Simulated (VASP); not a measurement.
# Ti2O3 (R-3c) in VASP: single point with PBEsol

Aim: the single point of Ti2O3 with PBEsol.

All numbers are computed with VASP 6.6.1; they aren't measurements. Logs are shortened: lines on timing, memory, paths and dates and some standing lists are left out, and cuts for length are marked.

## (1) The cell of the first run

Symmetry: R-3c, No. 167, trigonal system. Conventional cell: a = 4.777 Å, b = 4.777 Å, c = 13.213 Å, α = 90.00°, β = 90.00°, γ = 120.00°. Ti (site symmetry 3) has 6 O at 1.89 to 1.97 Å and 1 Ti at 2.52 Å within 2.6 Å. Within 2.5 Å of O (site symmetry 2) lie 4 Ti at 1.89 to 1.97 Å.

## (2) Single point, PBEsol

File INCAR:

```
SYSTEM = Ti2O3
  PREC = Accurate
  ENCUT = 520
  EDIFF = 1E-6
  ISMEAR = -1
  SIGMA = 0.0386
  LREAL = .FALSE.
  LASPH = .TRUE.
  NELM = 80
  ALGO = Normal
  ISIF = 2
  LWAVE = .FALSE.
  LCHARG = .FALSE.
  GGA = PS
  NBANDS = 53
```

File KPOINTS:

```
Automatic mesh
0
G
  7 7 7
  0 0 0
```

File POSCAR:

```
Ti2O3
1.0
    4.7772590000      0.0000000000      0.0000000000
   -2.3886300000      4.1372290000      0.0000000000
    0.0000000000     -2.7581490000      4.4044500000
Ti O
4 6
Direct
    0.3455000000      0.6910000000      0.0365000000
    0.1545000000      0.3090000000      0.4635000000
    0.6545000000      0.3090000000      0.9635000000
    0.8455000000      0.6910000000      0.5365000000
    0.5661000000      0.5000000000      0.7500000000
    0.2500000000      0.8161000000      0.7500000000
    0.9339000000      0.1839000000      0.7500000000
    0.4339000000      0.5000000000      0.2500000000
    0.7500000000      0.1839000000      0.2500000000
    0.0661000000      0.8161000000      0.2500000000
```

Potentials or basis: VASP PAW PBE potentials, release 64 (Ti_sv, O).

Started as:

```
$ cat potpaw_PBE.64/Ti_sv/POTCAR potpaw_PBE.64/O/POTCAR > POTCAR
$ mpirun -np 1 vasp_std > vasp.out
```

OUTCAR:

```text
SYSTEM = Ti2O3
   PREC = Accurate
   ENCUT = 520
   EDIFF = 1E-6
   ISMEAR = -1
   LREAL = .FALSE.
   LASPH = .TRUE.
   NELM = 80
   ISIF = 2
   GGA = PS

 ion  position               nearest neighbor table
   1  0.346  0.691  0.036-   8 1.89  10 1.89   9 1.89   6 1.97   5 1.97   7 1.97   2 2.52   3 2.78
                             3 2.78   3 2.78
   2  0.154  0.309  0.464-   8 1.89   9 1.89  10 1.89   7 1.97   5 1.97   6 1.97   1 2.52   4 2.78
                             4 2.78   4 2.78
   3  0.654  0.309  0.964-   5 1.89   7 1.89   6 1.89   9 1.97   8 1.97  10 1.97   4 2.52   1 2.78
                             1 2.78   1 2.78
   4  0.846  0.691  0.536-   5 1.89   6 1.89   7 1.89  10 1.97   8 1.97   9 1.97   3 2.52   2 2.78
                             2 2.78   2 2.78
   5  0.566  0.500  0.750-   4 1.89   3 1.89   2 1.97   1 1.97
   6  0.250  0.816  0.750-   4 1.89   3 1.89   1 1.97   2 1.97
   7  0.934  0.184  0.750-   3 1.89   4 1.89   2 1.97   1 1.97
   8  0.434  0.500  0.250-   2 1.89   1 1.89   4 1.97   3 1.97
   9  0.750  0.184  0.250-   2 1.89   1 1.89   3 1.97   4 1.97
  10  0.066  0.816  0.250-   1 1.89   2 1.89   4 1.97   3 1.97

  LATTYP: Found a trigonal (rhomboedric) cell.
 ALAT       =     5.1967869617
 COS(alpha) =     0.5774693261

  Lattice vectors:

 A1 = (  -2.3886300000,   1.3790800000,   4.4044500000)
 A2 = (   0.0000000000,  -2.7581490000,   4.4044500000)
 A3 = (   2.3886290000,   1.3790800000,   4.4044500000)

Analysis of symmetry for initial positions (statically):
=====================================================================
 Subroutine PRICEL returns:
 Original cell was already a primitive cell.

 Routine SETGRP: Setting up the symmetry group for a
 trigonal (rhombohedral) supercell.

 Subroutine GETGRP returns: Found 12 space group operations
 (whereof  6 operations were pure point group operations)
 out of a pool of 12 trial point group operations.

The static configuration has the point symmetry S_6 .
 The point group associated with its full space group is D_3d.

Analysis of symmetry for dynamics (positions and initial velocities):
=====================================================================
 Subroutine PRICEL returns:
 Original cell was already a primitive cell.

 Routine SETGRP: Setting up the symmetry group for a
 trigonal (rhombohedral) supercell.

 Subroutine GETGRP returns: Found 12 space group operations
 (whereof  6 operations were pure point group operations)
 out of a pool of 12 trial point group operations.
[... 125 lines left out ...]
   ISYM   =      2    0-nonsym 1-usesym 2-fastsym
   POTIM  = 0.5000    time-step for ionic-motion
   TEBEG  =    0.0;   TEEND  =   0.0 temperature during run
   PSTRESS=    0.0 pullay stress
   NELECT =      84.0000    total number of electrons
   NUPDOWN=      -1.0000    fix difference up-down
   EMIN   =  10.00;   EMAX   =-10.00  energy-range for DOS
   EFERMI =   0.00;   METHOD = LEGACY
   ISMEAR =    -1;   SIGMA  =   0.04  broadening in eV -4-tet -1-fermi 0-gaus
   EFERMI_NEDOS =   21; number of points for ismear=-14 and -15
   IALGO  =     38    algorithm
   IMIX   =      4    mixing-type and parameters
     AMIX     =   0.40;   BMIX     =  1.00
     AMIX_MAG =   1.60;   BMIX_MAG =  1.00
  volume/ion in A,a.u.               =       8.71        58.75
  Fermi-wavevector in a.u.,A,eV,Ry     =   1.617737  3.057080 35.607439  2.617073
  Thomas-Fermi vector in A             =   2.712113
   LORBIT       =      0    0 simple, 1 ext, 2 COOP (PROOUT), +10 PAW based schemes
   GGA     = PS    functional components
   LHFCALC =     F    Hartree Fock is set to
   AEXX    =    0.0000 exact exchange contribution
   IVDW    =     0    specifies the selected vdW correction
   LEPSILON=     F    determine dielectric tensor
   LRPA    =     F    only Hartree local field effects (RPA)
 non-spin polarized calculation
  energy-cutoff  :      520.00
  volume of cell :       87.05
 maximum number of plane-waves:      2359
   NGX = 17   NGY = 17   NGZ = 19

 number of electron      84.0000005 magnetization

 Free energy of the ion-electron system (eV)
  ---------------------------------------------------
  ext. energy  EPLUGINS =         0.00000000
  ---------------------------------------------------
  free energy    TOTEN  =       -92.43634782 eV

  energy without entropy =      -92.41805800  energy(sigma->0) =      -92.42720291

 E-fermi :  11.1279     XC(G=0): -13.0343

 val. band max:       11.1261674962   @ k =   0.0000   0.1429   0.2857
 cond. band min:      11.1358073073   @ k =   0.0000   0.4286   0.1429
 fundamental gap:      0.0096398111
 Fermi energy:        11.1279026145

 k-point     1 :       0.0000    0.0000    0.0000
  band No.  band energies     occupation
      1     -46.8982      2.00000
      2     -46.7458      2.00000
      3     -46.7424      2.00000
      4     -46.6309      2.00000
      5     -23.8765      2.00000
      6     -23.8113      2.00000
[... 1333 lines left out ...]
     52      13.5333      0.00000
     53      14.8155      0.00000

 [... further k-points ...]

------------------------ aborting loop because EDIFF is reached ----------------------------------------

  FORCE on cell =-STRESS in cart. coord.  units (eV):
  Direction    XX          YY          ZZ          XY          YZ          ZX
  --------------------------------------------------------------------------------------
  -------------------------------------------------------------------------------------
  Total       28.9506877     28.9507065     27.4134633     -0.0000035      0.0000228     -0.0000021
  in kB      532.8309400    532.8312866    504.5386689     -0.0000644      0.0004200     -0.0000382
  external PRESSURE =     523.4002985 kB  Pullay stress =       0.0000000 kB

 VOLUME and BASIS-vectors are now :
 -----------------------------------------------------------------------------
  energy-cutoff  :      520.00
  volume of cell :       87.05
      direct lattice vectors                 reciprocal lattice vectors
     4.777259000  0.000000000  0.000000000     0.209325054  0.120853862  0.075680950
    -2.388630000  4.137229000  0.000000000     0.000000000  0.241707674  0.151361868
     0.000000000 -2.758149000  4.404450000     0.000000000  0.000000000  0.227043104

 POSITION                                       TOTAL-FORCE (eV/Angst)
 -----------------------------------------------------------------------------------
     -0.00000      2.75815      0.16076        -0.000000      0.000000      0.066750
     -0.00000      0.00000      2.04146         0.000000     -0.000000     -0.066750
      2.38863     -1.37907      4.24369         0.000000     -0.000000     -0.066750
      2.38863      1.37908      2.36299        -0.000000      0.000000      0.066750
      1.51009      0.00000      3.30334         0.119480     -0.000000     -0.000000
     -0.75505      1.30778      3.30334        -0.059740      0.103473     -0.000000
      4.02221     -1.30778      3.30334        -0.059740     -0.103473     -0.000000
      0.87854      1.37908      1.10111        -0.119480     -0.000000     -0.000000
      3.14368      0.07130      1.10111         0.059740     -0.103473     -0.000000
     -1.63358      2.68686      1.10111         0.059740      0.103473     -0.000000
 -----------------------------------------------------------------------------------
    total drift:                               -0.000000      0.000000      0.000000

  FREE ENERGIE OF THE ION-ELECTRON SYSTEM (eV)
  ---------------------------------------------------
  free  energy   TOTEN  =       -92.4363478239 eV

  energy  without entropy=      -92.4180579998  energy(sigma->0) =      -92.42720291
```

OSZICAR:

```text
N       E                     dE             d eps       ncg     rms          rms(c)
DAV:   1     0.135124977098E+04    0.13512E+04   -0.41629E+04  4792   0.202E+03
DAV:   2     0.149568089416E+03   -0.12017E+04   -0.11487E+04  4689   0.621E+02
DAV:   3    -0.909203101136E+02   -0.24049E+03   -0.23466E+03  6183   0.246E+02
DAV:   4    -0.109914598607E+03   -0.18994E+02   -0.18698E+02  6944   0.696E+01
DAV:   5    -0.110908772173E+03   -0.99417E+00   -0.99142E+00  6987   0.138E+01    0.459E+01
DAV:   6    -0.920620910671E+02    0.18847E+02   -0.11004E+02  6780   0.813E+01    0.182E+01
DAV:   7    -0.923870647109E+02   -0.32497E+00   -0.11099E+01  6603   0.188E+01    0.125E+01
DAV:   8    -0.924389555455E+02   -0.51891E-01   -0.10877E+00  5784   0.661E+00    0.159E+00
DAV:   9    -0.924310969773E+02    0.78586E-02   -0.19141E-01  6774   0.228E+00    0.101E+00
DAV:  10    -0.924381683265E+02   -0.70713E-02   -0.50644E-02  5850   0.203E+00    0.507E-01
DAV:  11    -0.924363074340E+02    0.18609E-02   -0.11748E-02  5931   0.103E+00    0.813E-02
DAV:  12    -0.924363497292E+02   -0.42295E-04   -0.93040E-04  7142   0.184E-01    0.228E-02
DAV:  13    -0.924363484355E+02    0.12936E-05   -0.67224E-05  5939   0.484E-02    0.676E-03
DAV:  14    -0.924363478239E+02    0.61162E-06   -0.36269E-06  4392   0.122E-02
   1 F= -.92436348E+02 E0= -.92427203E+02  d E =-.182898E-01
```

Wall time 8.1 min (1 thread of AMD EPYC 7R43 (Zen 3), shared host); peak memory 0.27 GiB.

Results:

- Free energy: -92.4363 eV
- Pressure: 52.3 GPa
- Largest force: 0.119 eV/Å
- Band gap on the k mesh: zero (bands 42 and 43 overlap by 0.65 eV)

Forces on the atoms (eV/Å):
```
Ti   0.000  0.000  0.067
Ti   0.000  0.000 -0.067
Ti   0.000  0.000 -0.067
Ti   0.000  0.000  0.067
O    0.119  0.000  0.000
O   -0.060  0.103  0.000
O   -0.060 -0.103  0.000
O   -0.119  0.000  0.000
O    0.060 -0.103  0.000
O    0.060  0.103  0.000
```

Stress tensor (GPa, compression positive):
```
53.28  0.00  0.00
 0.00 53.28  0.00
 0.00  0.00 50.45
```

Levels at points of the mesh, in eV from the Fermi level:
| k point | band 40 | band 41 | band 42 | band 43 | band 44 | band 45 |
| --- | --- | --- | --- | --- | --- | --- |
| (0.00, 0.00, 0.00) | -4.63 | -1.14 | -0.07 | -0.07 | 0.53 | 0.53 |

Caveat: the cell stands under pressure; the PAW data sets were made with another functional, which shifts forces and pressure a little; semilocal functionals often make such compounds metallic where correlation or magnetic order opens a gap, which also shifts bond lengths.
